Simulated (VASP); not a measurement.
**LiBr: single point with PBE**

The system is LiBr.

```
Li Br
1.0
     0.00000    2.75065    2.75065
     2.75065    0.00000    2.75065
     2.75065    2.75065    0.00000
Li Br
1 1
Direct
  0.00329 0.00046 0.99991
  0.49971 0.49996 0.50001
```

```json
{
 "Program": "VASP 6.6.1",
 "Task": "single point",
 "Functional": "PBE",
 "Potentials or basis": "VASP PAW PBE potentials, release 64 (Li_sv, Br)",
 "Cutoff": "750 eV",
 "k mesh": "3 × 3 × 3",
 "Occupations": "gaussian, width 0.01 eV",
 "Spin": "no spin polarisation",
 "Dipole correction": "no",
 "Further INCAR settings": "ALGO = Normal; EDIFF = 1e-06; NBANDS = 12"
}
```

The pressure is 0.9 GPa. The largest force is 0.006 eV/Å and the band gap on the k mesh is 4.93 eV.

Forces on the atoms (eV/Å):
```
Li   0.000 -0.004 -0.005
Br   0.000  0.004  0.005
```

Levels at points of the mesh, in eV from the valence-band top:
| k point | band 3 | band 4 | band 5 | band 6 | band 7 | band 8 |
| --- | --- | --- | --- | --- | --- | --- |
| (0.00, 0.00, 0.00) | 0.00 | 0.00 | 0.00 | 4.93 | 10.48 | 10.48 |

Wall time 21 s on 1 thread of Intel Xeon 8259CL, with other jobs on the host, peak memory 0.21 GiB.

Caveat: the k points lie up to 0.66 Å⁻¹ apart.
